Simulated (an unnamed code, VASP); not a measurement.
Hf2TaN2: VASP beside the unnamed code

File INCAR:

```
SYSTEM = Hf2TaN2
PREC = Accurate
ENCUT = 600
EDIFF = 1E-6
ISMEAR = 0
SIGMA = 0.1
LREAL = .False.
LASPH = .True.
NELM = 200
ALGO = Normal
ISIF = 2
LWAVE = .False.
LCHARG = .False.
ISPIN = 2
MAGMOM = 0 0 1 0 0
LORBIT = 11
LMAXMIX = 4
GGA = PE
NBANDS = 32
GGA_COMPAT = .False.
```

The input KPOINTS:

```
Automatic mesh
0
Gamma
  6 6 6
  0 0 0
```

POSCAR

```
Hf2TaN2
1.0
   -2.1311858837      2.1311858837      4.9557566753
    2.1311858837     -2.1311858837      4.9557566753
    2.1311858837      2.1311858837     -4.9557566753
Hf Ta N
2 1 2
Direct
    0.2500000000      0.7500000000      0.5000000000
    0.7500000000      0.2500000000      0.5000000000
    0.0000000000      0.0000000000      0.0000000000
    0.2051667915      0.2051667915      0.0000000000
    0.7948332085      0.7948332085      0.0000000000
```

Input for the unnamed code:

```yaml
crystal:
  lattice:
    - [-2.1311858837, 2.1311858837, 4.9557566753]
    - [2.1311858837, -2.1311858837, 4.9557566753]
    - [2.1311858837, 2.1311858837, -4.9557566753]
  atoms:
    - { symbol: Hf, position: [0.25, 0.75, 0.5] }
    - { symbol: Hf, position: [0.75, 0.25, 0.5] }
    - { symbol: Ta, position: [0.0, 0.0, 0.0], spin: 1.0 }
    - { symbol: "N", position: [0.2051667915, 0.2051667915, 0.0] }
    - { symbol: "N", position: [0.7948332085, 0.7948332085, 0.0] }
basis:
  ecutwfc: 420
kpoints:
  mp_grid: { grid: [6, 6, 6] }
hamiltonian:
  xc: pbe
scf:
  occupations: { method: gaussian, width: 0.1 }
  lower_state_search: "off"
output:
  forces: true
  stress: true
  eigenvalues: true
  populations: true
magnetization:
  spin_polarized: true
```

Change from the starting cell: species swapped into the CaZn2Ge2 type (I4/mmm, No. 139).

Alike in both runs: task single point; functional PBE; k mesh 6 × 6 × 6; occupations gaussian, width 0.1 eV; collinear spin.

|  | VASP | unnamed code |
| --- | --- | --- |
| version | VASP 6.6.1 | unnamed code |
| potentials or method | VASP PAW PBE potentials, release 64 (Hf_pv, Ta_pv, N) | scalar-relativistic, plane waves, PAW |
| plane-wave cutoff (eV) | 600 | 420 |
| valence electrons in the cell | 41 | 75 |

The unnamed code gave:

```
gap on the k mesh at the Fermi level (eV)                     : none
pressure (GPa)                                                : 0.1
traceless stress, the component that is largest in VASP (GPa) : -0.04
rms of the force components (eV/Å)                            : 0.000
net moment per atom (μB)                                      : 0.00
```

Problem. What did VASP give for the same quantities?

Solution. gap on the k mesh at the Fermi level (eV): none; pressure (GPa): -0.6; traceless stress, the component that is largest in VASP (GPa): 0.68; rms of the force components (eV/Å): 0.033; net moment per atom (μB): 0.00.

Atom by atom the forces differ by 0.033 eV/Å (rms over components). A gap of «none» marks a metal or a gap that the smearing closes. The functional is the same, so the differences come from potentials, cutoffs and numerics. VASP's potentials hold 41 valence electrons a cell and the unnamed code's 75, so a difference there can come from the potentials and not from the codes. The unnamed code's warnings: seeded moment not kept.

Spin-orbit coupling is off throughout.

How long it took:

|  | VASP | unnamed code |
| --- | --- | --- |
| wall time | not given | 59 s |
| run on | 1 core | 1 thread |
| processor | virtual AMD Turin | Intel Xeon at 2.5 GHz (Skylake/Cascade Lake) |
| launch command | `mpirun -np 1 vasp_std > vasp.out` | `dft run input.yaml --threads 1 --pin off --max-ram 2560MiB --backend cpu --events-out ev --progress --plain --runs-dir out` |

Each time is that of a single run on a shared host, so it is rough. A time includes anything else that the run computed. The unnamed code was a development build. These times show the scale of the cost.
